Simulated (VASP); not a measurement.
# BP (gw) (R3m) in VASP: single point with PBEsol

Aim: the single point of BP (gw) with PBEsol.

Program: VASP 6.6.1. These are calculated values, not measurements. Logs are shortened: lines on timing, memory, paths and dates and some standing lists are left out, and cuts for length are marked.

## (1) The cell of the first run

The structure is trigonal, space group R3m (No. 160). Conventional cell: a = 3.200 Å, b = 3.200 Å, c = 7.751 Å, α = 90.00°, β = 90.00°, γ = 120.00°. B (site symmetry 3m) has 4 P at 1.94 to 1.96 Å within 2.6 Å. Within 2.6 Å of P (site symmetry 3m) lie 4 B at 1.94 to 1.96 Å.

## (2) Single point, PBEsol

File INCAR:

```
PREC = Accurate
ENCUT = 500
EDIFF = 1E-6
ISMEAR = 0
SIGMA = 0.01
LREAL = F
LASPH = T
NELM = 120
ALGO = Normal
ISIF = 2
LWAVE = F
LCHARG = T
GGA = PS
LELF = T
LVHAR = T
NBANDS = 11
GGA_COMPAT = F
```

File KPOINTS:

```
Automatic mesh
0
Gamma
  6 6 6
```

File POSCAR:

```
BP
1.0
   -0.0165732521      2.2458198840      2.2458198840
    2.2458198840     -0.0165732521      2.2458198840
    2.2458198840      2.2458198840     -0.0165732521
B P
1 1
Direct
   -0.0003565400     -0.0003565400     -0.0003565400
    0.2503565400      0.2503565400      0.2503565400
```

Potentials or basis: VASP PAW PBE potentials, release 64 (B, P).

On the command line:

```console
> cat potpaw_PBE.64/B/POTCAR potpaw_PBE.64/P/POTCAR > POTCAR
> mpirun -np 1 vasp_std > vasp.out
```

OUTCAR:

```text
PREC = Accurate
   ENCUT = 500
   EDIFF = 1E-6
   ISMEAR = 0
   LREAL = F
   LASPH = T
   NELM = 120
   ISIF = 2
   GGA = PS

 ion  position               nearest neighbor table
   1  1.000  1.000  1.000-   2 1.94   2 1.96   2 1.96   2 1.96
   2  0.250  0.250  0.250-   1 1.94   1 1.96   1 1.96   1 1.96

  LATTYP: Found a trigonal (rhomboedric) cell.
 ALAT       =     3.1761121793
 COS(alpha) =     0.4926069868

  Lattice vectors:

 A1 = (  -0.0165732521,   2.2458198840,   2.2458198840)
 A2 = (   2.2458198840,  -0.0165732521,   2.2458198840)
 A3 = (   2.2458198840,   2.2458198840,  -0.0165732521)

Analysis of symmetry for initial positions (statically):
=====================================================================
 Subroutine PRICEL returns:
 Original cell was already a primitive cell.

 Routine SETGRP: Setting up the symmetry group for a
 trigonal (rhombohedral) supercell.

 Subroutine GETGRP returns: Found  6 space group operations
 (whereof  6 operations were pure point group operations)
 out of a pool of 12 trial point group operations.

The static configuration has the point symmetry C_3v.

Analysis of symmetry for dynamics (positions and initial velocities):
=====================================================================
 Subroutine PRICEL returns:
 Original cell was already a primitive cell.

 Routine SETGRP: Setting up the symmetry group for a
 trigonal (rhombohedral) supercell.

 Subroutine GETGRP returns: Found  6 space group operations
 (whereof  6 operations were pure point group operations)
 out of a pool of 12 trial point group operations.

The dynamic configuration has the point symmetry C_3v.

 Subroutine INISYM returns: Found  6 space group operations
 (whereof  6 operations are pure point group operations),
 and found     1 'primitive' translations

----------------------------------------------------------------------------------------

                                     Primitive cell

  volume of cell :      22.9053

  direct lattice vectors                    reciprocal lattice vectors
    -0.016573252  2.245819884  2.245819884    -0.220186430  0.221823398  0.221823398
     2.245819884 -0.016573252  2.245819884     0.221823398 -0.220186430  0.221823398
     2.245819884  2.245819884 -0.016573252     0.221823398  0.221823398 -0.220186430

  length of vectors
     3.176112179  3.176112179  3.176112179     0.383266622  0.383266622  0.383266622

[... 82 lines left out ...]
   EDIFFG = 0.1E-04   stopping-criterion for IOM
   NSW    =      0    number of steps for IOM
   IBRION =     -1    ionic relax: 0-MD 1-quasi-New 2-CG
   NFREE  =      0    steps in history (QN), initial steepest desc. (CG)
   ISIF   =      2    stress and relaxation
   ISYM   =      2    0-nonsym 1-usesym 2-fastsym
   POTIM  = 0.5000    time-step for ionic-motion
   TEBEG  =    0.0;   TEEND  =   0.0 temperature during run
   PSTRESS=    0.0 pullay stress
   NELECT =       8.0000    total number of electrons
   NUPDOWN=      -1.0000    fix difference up-down
   EMIN   =  10.00;   EMAX   =-10.00  energy-range for DOS
   EFERMI =   0.00;   METHOD = LEGACY
   ISMEAR =     0;   SIGMA  =   0.01  broadening in eV -4-tet -1-fermi 0-gaus
   EFERMI_NEDOS =   21; number of points for ismear=-14 and -15
   IALGO  =     38    algorithm
   IMIX   =      4    mixing-type and parameters
     AMIX     =   0.40;   BMIX     =  1.00
     AMIX_MAG =   1.60;   BMIX_MAG =  1.00
  volume/ion in A,a.u.               =      11.45        77.29
  Fermi-wavevector in a.u.,A,eV,Ry     =   1.152903  2.178672 18.084679  1.329186
  Thomas-Fermi vector in A             =   2.289551
   LORBIT       =      0    0 simple, 1 ext, 2 COOP (PROOUT), +10 PAW based schemes
   GGA     = PS    functional components
   LHFCALC =     F    Hartree Fock is set to
   AEXX    =    0.0000 exact exchange contribution
   IVDW    =     0    specifies the selected vdW correction
   LEPSILON=     F    determine dielectric tensor
   LRPA    =     F    only Hartree local field effects (RPA)
 non-spin polarized calculation
 Gauss-broadening in eV      SIGMA  =   0.01
  energy-cutoff  :      500.00
  volume of cell :       22.91
 maximum number of plane-waves:       590
   NGX = 11   NGY = 11   NGZ = 11

 number of electron       8.0000001 magnetization

 Free energy of the ion-electron system (eV)
  ---------------------------------------------------
  ext. energy  EPLUGINS =         0.00000000
  ---------------------------------------------------
  free energy    TOTEN  =       -13.65158214 eV

  energy without entropy =      -13.65158214  energy(sigma->0) =      -13.65158214

 E-fermi :   7.8473     XC(G=0): -11.1270

 val. band max:        7.7174665531   @ k =   0.0000   0.0000   0.0000
 cond. band min:       8.8111452486   @ k =   0.5000   0.5000  -0.0000
 fundamental gap:      1.0936786955
 Fermi energy:         7.8472833057

 k-point     1 :       0.0000    0.0000    0.0000
  band No.  band energies     occupation
      1      -8.0309      2.00000
      2       7.6133      2.00000
      3       7.6133      2.00000
      4       7.7175      2.00000
      5      10.9713      0.00000
      6      10.9713      0.00000
      7      11.1466      0.00000
      8      15.2992      0.00000
      9      19.0267      0.00000
     10      19.8249      0.00000
     11      19.8249      0.00000
[... 309 lines left out ...]
 k-point    24 :      -0.3333    0.5000    0.1667
  band No.  band energies     occupation
      1      -2.8317      2.00000
      2      -0.6714      2.00000
      3       2.1742      2.00000
      4       2.3077      2.00000
      5      11.3716      0.00000
      6      12.0364      0.00000
      7      16.8331      0.00000
      8      17.5293      0.00000
      9      20.6926      0.00000
     10      23.9821      0.00000
     11      24.3174      0.00000

 [... further k-points ...]
[... 5 lines left out ...]
  --------------------------------------------------------------------------------------
  -------------------------------------------------------------------------------------
  Total        0.2340981      0.2340981      0.2340981      0.1994972      0.1994972      0.1994972
  in kB       16.3746794     16.3746794     16.3746794     13.9544204     13.9544204     13.9544204
  external PRESSURE =      16.3746794 kB  Pullay stress =       0.0000000 kB

 VOLUME and BASIS-vectors are now :
 -----------------------------------------------------------------------------
  energy-cutoff  :      500.00
  volume of cell :       22.91
      direct lattice vectors                 reciprocal lattice vectors
    -0.016573252  2.245819884  2.245819884    -0.220186430  0.221823398  0.221823398
     2.245819884 -0.016573252  2.245819884     0.221823398 -0.220186430  0.221823398
     2.245819884  2.245819884 -0.016573252     0.221823398  0.221823398 -0.220186430

 POSITION                                       TOTAL-FORCE (eV/Angst)
 -----------------------------------------------------------------------------------
      4.47347      4.47347      4.47347         0.001134      0.001134      0.001134
      1.12036      1.12036      1.12036        -0.001134     -0.001134     -0.001134
 -----------------------------------------------------------------------------------
    total drift:                                0.000019      0.000019      0.000019

  FREE ENERGIE OF THE ION-ELECTRON SYSTEM (eV)
  ---------------------------------------------------
  free  energy   TOTEN  =       -13.6515821424 eV

  energy  without entropy=      -13.6515821424  energy(sigma->0) =      -13.65158214
```

It took 8.1 s on 1 thread of Intel Xeon 8259CL, shared host; peak memory 0.13 GiB.

Results:

* Free energy: -13.6516 eV
* Pressure: 1.6 GPa
* Band gap on the k mesh: 1.09 eV, indirect (least direct gap 3.25 eV)

Caveat: the PAW data sets were made with another functional, which shifts forces and pressure a little.
